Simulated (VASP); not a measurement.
A run of VASP 6.6.1:

The input INCAR:

```
SYSTEM = CO
ALGO     = Normal         ! electronic algorithm
EDIFF    = 1E-6           ! SCF threshold, eV
ENCUT    = 520            ! plane-wave cutoff, eV
GGA      = PE             ! functional
ISIF     = 2              ! what is computed and relaxed
ISMEAR   = -1             ! smearing method
IVDW     = 12             ! dispersion correction
LASPH    = .TRUE.         ! aspherical terms in the spheres
LCHARG   = .FALSE.        ! write CHGCAR
LREAL    = Auto         
LWAVE    = .FALSE.        ! write WAVECAR
NBANDS   = 54             ! bands
NELM     = 60             ! most SCF steps
PREC     = Accurate       ! precision mode
SIGMA    = 0.05           ! smearing width, eV
```

The input KPOINTS:

```
k-points
0
G
  1 1 1
  0 0 0
```

Contents of POSCAR:

```
CO
1.0
    7.7417530000      0.0000000000      0.0000000000
    0.0000000000      7.7417530000      0.0000000000
    0.0000000000      0.0000000000      7.7417530000
O C
8 8
Direct
    0.2195626753      0.0538121017      0.2398939878
    0.1406141477      0.9069134600      0.7905573841
    0.5889751326      0.9372941761      0.0612522771
    0.0703458248      0.4789225386      0.1942583288
    0.5102332766      0.4909740727      0.1626634174
    0.6558462922      0.1401362198      0.4714823632
    0.6774693018      0.7236733076      0.6281910570
    0.2765781858      0.4954433447      0.6614393407
    0.2008459841     -0.0139244949      0.3749409210
    0.2373493445      1.0200402932      0.7773174887
    0.5204247668      0.9043300658     -0.0585526301
    0.1246875223      0.5921914584      0.1095359152
    0.4803046545      0.3951043129      0.2716439029
    0.7665834857      0.0365162774      0.4417087448
    0.7998188524      0.6731033656      0.5580002359
    0.1281105197      0.5040072965      0.6975939429
```

Potentials or basis: VASP PAW PBE potentials, release 64 (O, C).

The run is started by

```console
$ cat potpaw_PBE.64/O/POTCAR potpaw_PBE.64/C/POTCAR > POTCAR
$ mpirun -np 1 vasp_gam > vasp.out
```

Hardware: 1 thread of Intel(R) Xeon(R) 6975P-C (Granite Rapids) (shared host).

Question: Estimate the wall time of this run.

Answer: It took 41 s on 1 thread of Intel(R) Xeon(R) 6975P-C (Granite Rapids) (shared host), peak memory 0.42 GiB. Counts: scf iterations 17, k points 1.
